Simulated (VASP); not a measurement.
# Sb (R-3m) in VASP: settings compared, part 2 of 3

VASP 6.6.1.

## 4. Electric field gradients, HSE06

The input, POSCAR:

```
Sb
1.0
    2.1542000000      1.2437279499      3.7580000000
   -2.1542000000      1.2437279499      3.7580000000
    0.0000000000     -2.4874558998      3.7580000000
Sb
2
Direct
    0.2346780411      0.2346780411      0.2346780411
    0.7653219589      0.7653219589      0.7653219589
```

The input, INCAR.step1:

```
SYSTEM = Sb
  PREC = Accurate
  ENCUT = 400
  ISMEAR = -1
  SIGMA = 0.05
  LREAL = .FALSE.
  LASPH = .TRUE.
  NELM = 120
  ALGO = Normal
  ISIF = 2
  LWAVE = .TRUE.
  LCHARG = .FALSE.
  GGA = PE
  EDIFF = 1E-5
  NBANDS = 12
  GGA_COMPAT = .FALSE.
```

The input, INCAR.step2:

```
SYSTEM = Sb
  PREC = Accurate
  ENCUT = 400
  EDIFF = 1E-8
  ISMEAR = -1
  SIGMA = 0.05
  LREAL = .FALSE.
  LASPH = .TRUE.
  NELM = 120
  ALGO = Normal
  ISIF = 2
  LWAVE = .FALSE.
  LCHARG = .FALSE.
  GGA = PE
  LHFCALC = .TRUE.
  HFSCREEN = 0.2079
  PRECFOCK = Normal
  LEFG = .TRUE.
  ISTART = 1
  NBANDS = 12
  GGA_COMPAT = .FALSE.
```

The input, KPOINTS:

```
regular mesh
0
G
  4 4 4
  0 0 0
```

Potentials or basis: VASP PAW PBE potentials, release 64 (Sb).

Command:

```sh
cat potpaw_PBE.64/Sb/POTCAR > POTCAR
cp INCAR.step1 INCAR
mpirun -np 1 vasp_std > vasp.out
cp INCAR.step2 INCAR
mpirun -np 1 vasp_std > vasp.out
```

OUTCAR:

```text
SYSTEM = Sb
   PREC = Accurate
   ENCUT = 400
   EDIFF = 1E-8
   ISMEAR = -1
   LREAL = .FALSE.
   LASPH = .TRUE.
   NELM = 120
   ISIF = 2
   GGA = PE
   LHFCALC = .TRUE.
   HFSCREEN = 0.2079
   PRECFOCK = Normal
   ISTART = 1

 ion  position               nearest neighbor table
   1  0.235  0.235  0.235-   2 2.92   2 2.92   2 2.92   2 3.34   2 3.34   2 3.34
   2  0.765  0.765  0.765-   1 2.92   1 2.92   1 2.92   1 3.34   1 3.34   1 3.34

[... 407 lines left out ...]

  FREE ENERGIE OF THE ION-ELECTRON SYSTEM (eV)
  ---------------------------------------------------
  free  energy   TOTEN  =       -10.1885171772 eV

  energy  without entropy=      -10.1869510963  energy(sigma->0) =      -10.18773414

 Electric field gradients (V/A^2)
---------------------------------------------------------------------
 ion       V_xx      V_yy      V_zz      V_xy      V_xz      V_yz
---------------------------------------------------------------------
   1      36.202    36.202   -72.404     0.000    -0.000     0.000
   2      36.202    36.202   -72.404    -0.000     0.000     0.000
---------------------------------------------------------------------

 Electric field gradients after diagonalization (V/A^2)
 (convention: |V_zz| > |V_xx| > |V_yy|)
----------------------------------------------------------------------
 ion       V_xx      V_yy      V_zz     asymmetry (V_yy - V_xx)/ V_zz
----------------------------------------------------------------------
   1      36.202    36.202   -72.404       0.000
   2      36.202    36.202   -72.404       0.000
----------------------------------------------------------------------

           NMR quadrupolar parameters

 Cq : quadrupolar parameter    Cq=e*Q*V_zz/h
 eta: asymmetry parameters     (V_yy - V_xx)/ V_zz
 Q  : nuclear electric quadrupole moment in mb (millibarn)
----------------------------------------------------------------------
 ion       Cq(MHz)       eta       Q (mb)
----------------------------------------------------------------------
   1      -0.175       0.000       1.000
   2      -0.175       0.000       1.000
----------------------------------------------------------------------
```

OUTCAR.step1:

```text
SYSTEM = Sb
   PREC = Accurate
   ENCUT = 400
   ISMEAR = -1
   LREAL = .FALSE.
   LASPH = .TRUE.
[... 404 lines left out ...]
      0.00000      0.00000      2.64576         0.000000      0.000000     -0.156118
      0.00000      0.00000      8.62824         0.000000      0.000000      0.156118
 -----------------------------------------------------------------------------------
    total drift:                               -0.000000     -0.000000     -0.000000

  FREE ENERGIE OF THE ION-ELECTRON SYSTEM (eV)
  ---------------------------------------------------
  free  energy   TOTEN  =        -8.2975367773 eV

  energy  without entropy=       -8.2923875479  energy(sigma->0) =       -8.29496216
```

OSZICAR.step1:

```text
N       E                     dE             d eps       ncg     rms          rms(c)
DAV:   1     0.266805329093E+02    0.26681E+02   -0.29312E+03   312   0.526E+02
DAV:   2    -0.689145246612E+01   -0.33572E+02   -0.32506E+02   432   0.973E+01
DAV:   3    -0.828838485349E+01   -0.13969E+01   -0.13928E+01   380   0.214E+01
DAV:   4    -0.829875273367E+01   -0.10368E-01   -0.10367E-01   372   0.237E+00
DAV:   5    -0.829889438677E+01   -0.14165E-03   -0.14165E-03   372   0.284E-01    0.299E+00
DAV:   6    -0.829782383510E+01    0.10706E-02   -0.25247E-03   368   0.326E-01    0.180E+00
DAV:   7    -0.829738775071E+01    0.43608E-03   -0.64216E-03   392   0.508E-01    0.766E-02
DAV:   8    -0.829752402994E+01   -0.13628E-03   -0.50180E-04   352   0.134E-01    0.140E-02
DAV:   9    -0.829753480434E+01   -0.10774E-04   -0.24146E-05   412   0.325E-02    0.962E-03
DAV:  10    -0.829753677732E+01   -0.19730E-05   -0.93263E-06   284   0.163E-02
   1 F= -.82975368E+01 E0= -.82949622E+01  d E =-.514923E-02
```

Wall time 8 min (1 thread of Intel Xeon 8481C, shared host); peak memory 0.28 GiB.

What came out:

- Free energy: -10.1885 eV
- Pressure: -0.6 GPa
- Largest force: 0.540 eV/Å
- Largest electric field gradient by atom: Sb -72.4 V/Å²

Forces in eV/Å, atoms in the order of the input:
```
Sb   0.000  0.000 -0.540
Sb   0.000  0.000  0.540
```

Electric field gradients, principal values (V/Å²):
```csv
atom,least,middle,greatest (by size)
1 Sb,36.202,36.202,-72.404
2 Sb,36.202,36.202,-72.404
```

Caveat: the k points lie up to 0.44 Å⁻¹ apart; without QUAD_EFG the Cq values of the log hold for a quadrupole moment of 1 mb, not for the nuclei; the PAW data sets were made with another functional, which shifts forces and pressure a little.

## 5. Electric field gradients, HSE06

The input, POSCAR:

```
Sb
1.0
    2.1542000000      1.2437279499      3.7580000000
   -2.1542000000      1.2437279499      3.7580000000
    0.0000000000     -2.4874558998      3.7580000000
Sb
2
Direct
    0.2334900000      0.2334900000      0.2334900000
    0.7665100000      0.7665100000      0.7665100000
```

The input, INCAR.step1:

```
PREC = Accurate
ENCUT = 400
ISMEAR = -1
SIGMA = 0.05
LREAL = False
LASPH = True
NELM = 120
ALGO = Normal
ISIF = 2
LWAVE = True
LCHARG = False
GGA = PE
EDIFF = 1E-5
NBANDS = 12
GGA_COMPAT = False
```

The input, INCAR.step2:

```
PREC = Accurate
ENCUT = 400
EDIFF = 1E-8
ISMEAR = -1
SIGMA = 0.05
LREAL = False
LASPH = True
NELM = 120
ALGO = Normal
ISIF = 2
LWAVE = False
LCHARG = False
GGA = PE
LHFCALC = True
HFSCREEN = 0.2079
PRECFOCK = Normal
LEFG = True
ISTART = 1
NBANDS = 12
GGA_COMPAT = False
```

The input, KPOINTS:

```
Automatic mesh
0
Gamma
  4 4 4
```

Potentials or basis: VASP PAW PBE potentials, release 64 (Sb).

Command:

```sh
cat potpaw_PBE.64/Sb/POTCAR > POTCAR
cp INCAR.step1 INCAR
mpirun -np 1 vasp_std > vasp.out
cp INCAR.step2 INCAR
mpirun -np 1 vasp_std > vasp.out
```

OUTCAR:

```text
PREC = Accurate
   ENCUT = 400
   EDIFF = 1E-8
   ISMEAR = -1
   LREAL = False
   LASPH = True
   NELM = 120
   ISIF = 2
   GGA = PE
   LHFCALC = True
   HFSCREEN = 0.2079
   PRECFOCK = Normal
   ISTART = 1

 ion  position               nearest neighbor table
   1  0.233  0.233  0.233-   2 2.91   2 2.91   2 2.91   2 3.35   2 3.35   2 3.35
   2  0.767  0.767  0.767-   1 2.91   1 2.91   1 2.91   1 3.35   1 3.35   1 3.35

  LATTYP: Found a trigonal (rhomboedric) cell.
 ALAT       =     4.5066618304
 COS(alpha) =     0.5430253624

[... 404 lines left out ...]
  FREE ENERGIE OF THE ION-ELECTRON SYSTEM (eV)
  ---------------------------------------------------
  free  energy   TOTEN  =       -10.2012220138 eV

  energy  without entropy=      -10.2000234945  energy(sigma->0) =      -10.20062275

 Electric field gradients (V/A^2)
---------------------------------------------------------------------
 ion       V_xx      V_yy      V_zz      V_xy      V_xz      V_yz
---------------------------------------------------------------------
   1      38.558    38.558   -77.116     0.000    -0.000     0.000
   2      38.558    38.558   -77.116     0.000     0.000     0.000
---------------------------------------------------------------------

 Electric field gradients after diagonalization (V/A^2)
 (convention: |V_zz| > |V_xx| > |V_yy|)
----------------------------------------------------------------------
 ion       V_xx      V_yy      V_zz     asymmetry (V_yy - V_xx)/ V_zz
----------------------------------------------------------------------
   1      38.558    38.558   -77.116       0.000
   2      38.558    38.558   -77.116       0.000
----------------------------------------------------------------------

           NMR quadrupolar parameters

 Cq : quadrupolar parameter    Cq=e*Q*V_zz/h
 eta: asymmetry parameters     (V_yy - V_xx)/ V_zz
 Q  : nuclear electric quadrupole moment in mb (millibarn)
----------------------------------------------------------------------
 ion       Cq(MHz)       eta       Q (mb)
----------------------------------------------------------------------
   1      -0.186       0.000       1.000
   2      -0.186       0.000       1.000
----------------------------------------------------------------------
```

OSZICAR.step1:

```text
N       E                     dE             d eps       ncg     rms          rms(c)
DAV:   1     0.267821728052E+02    0.26782E+02   -0.29328E+03   312   0.526E+02
DAV:   2    -0.689466580235E+01   -0.33677E+02   -0.32597E+02   432   0.975E+01
DAV:   3    -0.829211494777E+01   -0.13974E+01   -0.13926E+01   380   0.214E+01
DAV:   4    -0.830249020866E+01   -0.10375E-01   -0.10375E-01   372   0.238E+00
DAV:   5    -0.830263182552E+01   -0.14162E-03   -0.14162E-03   376   0.284E-01    0.303E+00
DAV:   6    -0.830091826340E+01    0.17136E-02   -0.25435E-03   364   0.327E-01    0.182E+00
DAV:   7    -0.830007606521E+01    0.84220E-03   -0.65270E-03   392   0.510E-01    0.740E-02
DAV:   8    -0.830020878420E+01   -0.13272E-03   -0.42540E-04   356   0.125E-01    0.134E-02
DAV:   9    -0.830022059061E+01   -0.11806E-04   -0.21550E-05   396   0.305E-02    0.818E-03
DAV:  10    -0.830022217311E+01   -0.15825E-05   -0.72227E-06   268   0.143E-02
   1 F= -.83002222E+01 E0= -.82974295E+01  d E =-.558536E-02
```

It took 11 min on 1 thread of Intel Xeon 8481C, shared host; peak memory 0.28 GiB.

What came out:

```
Free energy                             : -10.2012 eV
Pressure                                : -0.2 GPa
Largest force                           : 0.405 eV/Å
Largest electric field gradient by atom : Sb -77.1 V/Å²
```

Forces on the atoms (eV/Å):
```
Sb   0.000  0.000 -0.405
Sb   0.000  0.000  0.405
```

Electric field gradients, principal values (V/Å²):
```tsv
atom	least	middle	greatest (by size)
1 Sb	38.558	38.558	-77.116
2 Sb	38.558	38.558	-77.116
```

Caveat: the k points lie up to 0.44 Å⁻¹ apart; without QUAD_EFG the Cq values of the log hold for a quadrupole moment of 1 mb, not for the nuclei; the PAW data sets were made with another functional, which shifts forces and pressure a little.

## 6. Electric field gradients, PBEsol

The input, INCAR:

```
  PREC = Accurate
  ENCUT = 400
  EDIFF = 1E-8
  ISMEAR = -1
  SIGMA = 0.05
  LREAL = F
  LASPH = T
  NELM = 120
  ALGO = Normal
  ISIF = 2
  LWAVE = F
  LCHARG = F
  GGA = PS
  LEFG = T
  NBANDS = 12
  GGA_COMPAT = F
```

The input, KPOINTS:

```
Automatic mesh
0
Gamma
  9 9 9
```

POSCAR is that of step 5.

Potentials or basis: VASP PAW PBE potentials, release 64 (Sb).

Command:

```sh
cat potpaw_PBE.64/Sb/POTCAR > POTCAR
mpirun -np 1 vasp_std > vasp.out
```

OUTCAR:

```text
PREC = Accurate
   ENCUT = 400
   EDIFF = 1E-8
   ISMEAR = -1
   LREAL = F
   LASPH = T
   NELM = 120
   ISIF = 2
   GGA = PS

 ion  position               nearest neighbor table
   1  0.233  0.233  0.233-   2 2.91   2 2.91   2 2.91   2 3.35   2 3.35   2 3.35
   2  0.767  0.767  0.767-   1 2.91   1 2.91   1 2.91   1 3.35   1 3.35   1 3.35

  LATTYP: Found a trigonal (rhomboedric) cell.
 ALAT       =     4.5066618304
 COS(alpha) =     0.5430253624

  Lattice vectors:

 A1 = (   2.1542000000,   1.2437279499,   3.7580000000)
 A2 = (  -2.1542000000,   1.2437279499,   3.7580000000)
 A3 = (   0.0000000000,  -2.4874558998,   3.7580000000)

Analysis of symmetry for initial positions (statically):
=====================================================================
 Subroutine PRICEL returns:
 Original cell was already a primitive cell.

 Routine SETGRP: Setting up the symmetry group for a
 trigonal (rhombohedral) supercell.

 Subroutine GETGRP returns: Found 12 space group operations
 (whereof 12 operations were pure point group operations)
 out of a pool of 12 trial point group operations.

The static configuration has the point symmetry D_3d.

Analysis of symmetry for dynamics (positions and initial velocities):
=====================================================================
 Subroutine PRICEL returns:
 Original cell was already a primitive cell.

 Routine SETGRP: Setting up the symmetry group for a
 trigonal (rhombohedral) supercell.

 Subroutine GETGRP returns: Found 12 space group operations
 (whereof 12 operations were pure point group operations)
 out of a pool of 12 trial point group operations.

[... 505 lines left out ...]
      4       3.4406      2.00000
      5       3.5113      2.00000
      6       8.6364      0.00000
      7      11.9891      0.00000
      8      12.5523      0.00000
      9      13.6006      0.00000
     10      15.7212      0.00000
     11      16.7331      0.00000
     12      17.9224      0.00000

 [... further k-points ...]

------------------------ aborting loop because EDIFF is reached ----------------------------------------

  FORCE on cell =-STRESS in cart. coord.  units (eV):
  Direction    XX          YY          ZZ          XY          YZ          ZX
  --------------------------------------------------------------------------------------
  -------------------------------------------------------------------------------------
  Total        0.1619113      0.1619113     -0.0501546      0.0000000      0.0000000      0.0000000
  in kB        4.2940608      4.2940608     -1.3301546      0.0000000      0.0000000      0.0000000
  external PRESSURE =       2.4193223 kB  Pullay stress =       0.0000000 kB

 VOLUME and BASIS-vectors are now :
 -----------------------------------------------------------------------------
  energy-cutoff  :      400.00
  volume of cell :       60.41
      direct lattice vectors                 reciprocal lattice vectors
     2.154200000  1.243727950  3.758000000     0.232104726  0.134005726  0.088699663
    -2.154200000  1.243727950  3.758000000    -0.232104726  0.134005726  0.088699663
     0.000000000 -2.487455900  3.758000000     0.000000000 -0.268011452  0.088699663

 POSITION                                       TOTAL-FORCE (eV/Angst)
 -----------------------------------------------------------------------------------
      0.00000      0.00000      2.63237         0.000000     -0.000000      0.177488
      0.00000      0.00000      8.64163         0.000000      0.000000     -0.177488
 -----------------------------------------------------------------------------------
    total drift:                                0.000000      0.000000     -0.000000

  FREE ENERGIE OF THE ION-ELECTRON SYSTEM (eV)
  ---------------------------------------------------
  free  energy   TOTEN  =        -9.1170081108 eV

  energy  without entropy=       -9.1153319446  energy(sigma->0) =       -9.11617003

 Electric field gradients (V/A^2)
---------------------------------------------------------------------
 ion       V_xx      V_yy      V_zz      V_xy      V_xz      V_yz
---------------------------------------------------------------------
   1      21.549    21.549   -43.098    -0.000     0.000    -0.000
   2      21.549    21.549   -43.098    -0.000    -0.000    -0.000
---------------------------------------------------------------------

 Electric field gradients after diagonalization (V/A^2)
 (convention: |V_zz| > |V_xx| > |V_yy|)
----------------------------------------------------------------------
 ion       V_xx      V_yy      V_zz     asymmetry (V_yy - V_xx)/ V_zz
----------------------------------------------------------------------
   1      21.549    21.549   -43.098       0.000
   2      21.549    21.549   -43.098       0.000
----------------------------------------------------------------------

           NMR quadrupolar parameters

 Cq : quadrupolar parameter    Cq=e*Q*V_zz/h
 eta: asymmetry parameters     (V_yy - V_xx)/ V_zz
 Q  : nuclear electric quadrupole moment in mb (millibarn)
----------------------------------------------------------------------
 ion       Cq(MHz)       eta       Q (mb)
----------------------------------------------------------------------
   1      -0.104       0.000       1.000
   2      -0.104       0.000       1.000
----------------------------------------------------------------------
```

OSZICAR:

```text
N       E                     dE             d eps       ncg     rms          rms(c)
DAV:   1     0.271401422284E+02    0.27140E+02   -0.30467E+03  2040   0.530E+02
DAV:   2    -0.763020792360E+01   -0.34770E+02   -0.33734E+02  2724   0.972E+01
DAV:   3    -0.912137961392E+01   -0.14912E+01   -0.14828E+01  2492   0.220E+01
DAV:   4    -0.913370368403E+01   -0.12324E-01   -0.12321E-01  2368   0.246E+00
DAV:   5    -0.913385560551E+01   -0.15192E-03   -0.15192E-03  2476   0.289E-01    0.291E+00
DAV:   6    -0.912335262519E+01    0.10503E-01   -0.24906E-03  2400   0.273E-01    0.175E+00
DAV:   7    -0.911696504950E+01    0.63876E-02   -0.61080E-03  2376   0.424E-01    0.545E-02
DAV:   8    -0.911699985676E+01   -0.34807E-04   -0.14799E-04  2472   0.797E-02    0.172E-02
DAV:   9    -0.911700855099E+01   -0.86942E-05   -0.15695E-05  2460   0.229E-02    0.650E-03
DAV:  10    -0.911700794757E+01    0.60342E-06   -0.14974E-06  2436   0.664E-03    0.107E-03
DAV:  11    -0.911700807301E+01   -0.12544E-06   -0.18089E-07  2488   0.240E-03    0.475E-04
DAV:  12    -0.911700809447E+01   -0.21464E-07   -0.16652E-08  2224   0.686E-04    0.131E-04
DAV:  13    -0.911700810966E+01   -0.15190E-07   -0.13420E-09  1316   0.231E-04    0.619E-05
DAV:  14    -0.911700811085E+01   -0.11845E-08   -0.18540E-10  1268   0.940E-05
   1 F= -.91170081E+01 E0= -.91161700E+01  d E =-.167617E-02
```

Run time: 54 s. Hardware: 1 thread of Intel Xeon (Emerald Rapids), shared host; peak memory 0.18 GiB.

Results:

```
Free energy                             : -9.1170 eV
Pressure                                : 0.2 GPa
Largest force                           : 0.177 eV/Å
Largest electric field gradient by atom : Sb -43.1 V/Å²
```

Forces on the atoms (eV/Å):
```
Sb   0.000  0.000  0.177
Sb   0.000  0.000 -0.177
```

Electric field gradients, principal values (V/Å²):
```
atom   least  middle  greatest (by size)
1 Sb  21.549  21.549             -43.098
2 Sb  21.549  21.549             -43.098
```

Caveat: without QUAD_EFG the Cq values of the log hold for a quadrupole moment of 1 mb, not for the nuclei; the PAW data sets were made with another functional, which shifts forces and pressure a little.

(Part 2 of 3 ends here.)
